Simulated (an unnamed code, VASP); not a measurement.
One calculation of Si2C3, two programs

File INCAR:

```
PREC = Accurate
ENCUT = 600
EDIFF = 1E-7
ISMEAR = 0
SIGMA = 0.1
LREAL = False
LASPH = True
NELM = 100
ALGO = Fast
ISIF = 3
LWAVE = False
LCHARG = False
GGA = PE
IBRION = 2
NSW = 100
EDIFFG = -0.01
```

The input KPOINTS:

```
Automatic mesh
0
Gamma
  14 14 14
```

File POSCAR:

```
Si2C3
1.0
   -1.9294706816      1.9294706816      5.0911113746
    1.9294706816     -1.9294706816      5.0911113746
    1.9294706816      1.9294706816     -5.0911113746
Si C
2 3
Direct
    0.5000000000      0.0000000000      0.5000000000
    0.0000000000      0.5000000000      0.5000000000
    0.5000000000      0.5000000000      0.0000000000
    0.9289391098      0.9289391098      0.0000000000
    0.0710608902      0.0710608902      0.0000000000
```

Input for the unnamed code:

```yaml
crystal:
  lattice:
    - [-1.9294706816, 1.9294706816, 5.0911113746]
    - [1.9294706816, -1.9294706816, 5.0911113746]
    - [1.9294706816, 1.9294706816, -5.0911113746]
  atoms:
    - { symbol: Si, position: [0.5, 0.0, 0.5] }
    - { symbol: Si, position: [0.0, 0.5, 0.5] }
    - { symbol: C, position: [0.5, 0.5, 0.0] }
    - { symbol: C, position: [0.9289391098, 0.9289391098, 0.0] }
    - { symbol: C, position: [0.0710608902, 0.0710608902, 0.0] }
basis:
  ecutwfc: 420
kpoints:
  mp_grid: { grid: [14, 14, 14] }
hamiltonian:
  xc: pbe
scf:
  occupations: { method: gaussian, width: 0.1 }
output:
  forces: true
  stress: true
  eigenvalues: true
relax:
  adjacent_minimum: "off"
  f_tol: 0.01
  max_steps: 80
  cell: { stress_tol: 0.05 }
```

Alike in both runs: task relaxation of cell and atoms; functional PBE; k mesh 14 × 14 × 14; occupations gaussian, width 0.1 eV; no spin polarisation.

|  | VASP | unnamed code |
| --- | --- | --- |
| version | VASP 6.6.1 | unnamed code |
| potentials or method | VASP PAW PBE potentials, release 64 (Si, C) | scalar-relativistic, plane waves, PAW |
| plane-wave cutoff (eV) | 600 | 420 |
| valence electrons in the cell | 20 | 20 |

The unnamed code gave:

| Property | Result |
| --- | --- |
| gap on the k mesh at the Fermi level, each at its own relaxed structure (eV) | none |
| relaxed volume (Å³/atom) | 15.16 |
| relaxed length of the cell vector where the two differ most in proportion (Å) | 5.776 |

Task: Which values does VASP return?

Result: gap on the k mesh at the Fermi level, each at its own relaxed structure (eV): none; relaxed volume (Å³/atom): 15.17; relaxed length of the cell vector where the two differ most in proportion (Å): 5.778.

A gap of «none» marks a metal or a gap that the smearing closes.

Cost of the runs:

- unnamed code: 78 s of wall time on 1 thread of an AMD EPYC (Zen 3), started by `dft run input.yaml --threads 1 --pin off --max-ram 2560MiB --backend cpu --events-out ev --progress --plain --runs-dir out`.

Each time is that of a single run on a shared host, so it is rough. The unnamed code's time covers its whole relaxation, of 2 steps. The unnamed code was a development build. These times show the scale of the cost.
